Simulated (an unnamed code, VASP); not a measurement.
# ZnSe: VASP beside the unnamed code

```xyz
2
Lattice="0.0000 2.8340 2.8340 2.8340 0.0000 2.8340 2.8340 2.8340 0.0000" Properties=species:S:1:pos:R:3 pbc="T T T"
Zn    0.0000    0.0000    0.0000
Se    1.4170    1.4170    1.4170
```

Alike in both runs: task single point; functional LDA; k mesh 6 × 6 × 6; occupations gaussian, width 0.1 eV; no spin polarisation.

|  | VASP | unnamed code |
| --- | --- | --- |
| version | VASP 6.6.1 | unnamed code |
| potentials or method | VASP PAW LDA potentials, release 64 (Zn, Se), cutoff 500 eV | scalar-relativistic, plane waves, PAW |
| valence electrons in the cell | 18 | 28 |

|  | VASP | unnamed code | unnamed code less VASP |
| --- | --- | --- | --- |
| gap on the k mesh at the Fermi level (eV) | 1.07 | 1.03 | -0.040 |
| least direct gap on the mesh (eV) | 1.07 | 1.03 | -0.040 |
| pressure (GPa) | -3.1 | -3.4 | -0.30 |

LDA's correlation is that of Perdew and Zunger in VASP and of Perdew and Wang (1992) in the unnamed code. VASP's potentials hold 18 valence electrons a cell and the unnamed code's 28, so a difference there can come from the potentials and not from the codes.

Cost of the runs:

- unnamed code: 0.8 s of wall time on 2 threads of an Intel Xeon 6975P-C (Granite Rapids), started by `dft run input.yaml --threads 2 --pin off --max-ram 5120MiB --backend cpu --events-out ev --progress --plain --runs-dir out`.

Each time is that of a single run on a host shared with other jobs, which can slow it. A time includes anything else that the run computed. The unnamed code was a development build. These times show the scale of the cost.
